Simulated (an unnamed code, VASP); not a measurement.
# One calculation of Zn, two programs

The input INCAR:

```
ALGO = Normal
EDIFF = 1E-6
ENCUT = 520
ISIF = 2
ISMEAR = -1
LASPH = True
LCHARG = False
LREAL = False
LWAVE = False
NBANDS = 32
NELM = 60
PREC = Accurate
SIGMA = 0.1
```

Contents of KPOINTS:

```
k-points
0
Gamma
  16 16 4
```

File POSCAR:

```
Zn
1.0
    2.6007284374      0.0000000000      0.0000000000
   -1.3003642187      2.2522968951      0.0000000000
    0.0000000000      0.0000000000      9.6624929790
Zn
4
Direct
    0.0000000000      1.0000000000      0.0000000000
    0.0000000000      0.0000000000      0.5000000000
    0.3333333333      0.6666666667      0.2500000000
    0.6666666667      0.3333333333      0.7500000000
```

Input for the unnamed code:

```yaml
crystal:
  lattice:
    - [2.6007284374, 0.0, 0.0]
    - [-1.3003642187, 2.2522968951, 0.0]
    - [0.0, 0.0, 9.662492979]
  atoms:
    - { symbol: Zn, position: [0.0, 1.0, 0.0] }
    - { symbol: Zn, position: [0.0, 0.0, 0.5] }
    - { symbol: Zn, position: [0.3333333333, 0.6666666667, 0.25] }
    - { symbol: Zn, position: [0.6666666667, 0.3333333333, 0.75] }
hamiltonian:
  xc: lda
  pseudopotentials:
    kind: paw
    paw:
      Zn: "pseudopotentials/Zn.paw"
basis:
  ecutwfc: 420
  fft_grid_basis: typed
kpoints:
  mp_grid: { grid: [16, 16, 4], shift: [0, 0, 0] }
magnetization:
  spin_polarized: false
scf:
  occupations: { method: fermi_dirac, width: 0.1 }
  lower_state_search: "off"
output:
  stress: true
  write_density: true
  write_potential: true
  elf: true
  volumetric_format: npy
```

Alike in both runs: task single point; functional LDA; k mesh 16 × 16 × 4; occupations fermi-dirac, width 0.1 eV; no spin polarisation.

```csv
,VASP,unnamed code
version,VASP 6.6.1,unnamed code
potentials or method,"VASP PAW LDA potentials, release 64 (Zn)","plane waves (420 eV) with PAW, scalar-relativistic"
plane-wave cutoff (eV),520,420
valence electrons in the cell,48,48
```

```tsv
	VASP	unnamed code	unnamed code less VASP
pressure (GPa)	-3.1	-3.7	-0.57
traceless stress, the component that is largest in VASP (GPa)	0.18	0.40	+0.221
```

The unnamed code warns that its potentials were made for another functional, while VASP's fit it. LDA's correlation is that of Perdew and Zunger in VASP and of Perdew and Wang (1992) in the unnamed code.

How long it took:

|  | unnamed code | VASP |
| --- | --- | --- |
| wall time | 4.4 s | not given |
| run on | 2 threads | 1 core |
| processor | Intel Xeon 6975P-C (Granite Rapids) | Intel Xeon Platinum 8259CL (Skylake/Cascade Lake) |
| launch command | `dft run input.yaml --threads 2 --pin off --max-ram 5120MiB --backend cpu --events-out ev --progress --plain --runs-dir out` | `mpirun -np 1 vasp_std > vasp.out` |

Each run was timed once on a shared host, so it is rough. A time includes anything else that the run computed. The unnamed code was a development build.
